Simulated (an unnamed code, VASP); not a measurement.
# C: VASP beside the unnamed code

```
C
1.0
     3.57458   -0.04557    0.06203
    -0.04557    3.48693   -0.01724
     0.06203   -0.01724    3.55616
C
8
Direct
  0.00723 0.99728 0.98478
  0.99982 0.99033 0.48619
  0.00767 0.49336 0.02238
  0.00380 0.50514 0.50670
  0.49515 0.02905 0.00856
  0.48078 0.01089 0.47726
  0.50201 0.48035 0.02136
  0.50354 0.49360 0.49277
```

Change from the starting cell: simple cubic type (Pm-3m, No. 221); cell x8, atoms moved at random (sigma 0.05 Å) and cell strained at random (1.5 %), then relaxed without symmetry.

Alike in both runs: task relaxation of cell and atoms; functional PBE; k mesh 6 × 6 × 6; occupations gaussian, width 0.1 eV; no spin polarisation.

```csv
,VASP,unnamed code
version,VASP 6.6.1,unnamed code
potentials or method,"VASP PAW PBE potentials, release 64 (C), cutoff 600 eV","scalar-relativistic, plane waves, PAW"
valence electrons in the cell,32,32
```

|  | VASP | unnamed code | unnamed code less VASP |
| --- | --- | --- | --- |
| relaxed volume (Å³/atom) | 8.93 | 6.28 | -2.657 |
| relaxed length of the cell vector where the two differ most in proportion (Å) | 4.373 | 2.568 | -1.8048 |

Noted on VASP's run: the volume moved by over 15 %.
